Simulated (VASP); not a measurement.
**Be: single point with PBEsol**

Crystal: Be.

```
Be
1.0
     0.00000    1.57310    1.57310
     1.57310    0.00000    1.57310
     1.57310    1.57310    0.00000
Be
1
Direct
  0.00000 0.00000 0.00000
```

This isn't the form of Be at room conditions, which is hcp.

```
Program                : VASP 6.6.1
Task                   : single point
Functional             : PBEsol
Potentials or basis    : VASP PAW PBE potentials, release 64 (Be)
Cutoff                 : 600 eV
k mesh                 : 14 × 14 × 14
Occupations            : gaussian, width 0.02 eV
Spin                   : no spin polarisation
Dipole correction      : no
Further INCAR settings : ALGO = Normal; EDIFF = 1e-06; NBANDS = 7
```

```
Pressure               : 0.4 GPa
Band gap on the k mesh : zero (bands 1 and 2 overlap by 0.30 eV)
```

Levels at points of the mesh, in eV from the Fermi level:
```
           k point  band 1  band 2  band 3  band 4
(0.00, 0.00, 0.00)  -11.85   19.71   19.71   19.71
(0.50, 0.00, 0.00)   -5.27    0.15   16.73   16.73
(0.50, 0.50, 0.00)   -2.62    3.98    9.69    9.69
```

Run time: 5 s on 1 thread of Intel Xeon 8481C, with other jobs on the host, peak memory 0.11 GiB.

Caveat: the PAW data sets were made with another functional, which shifts forces and pressure a little.
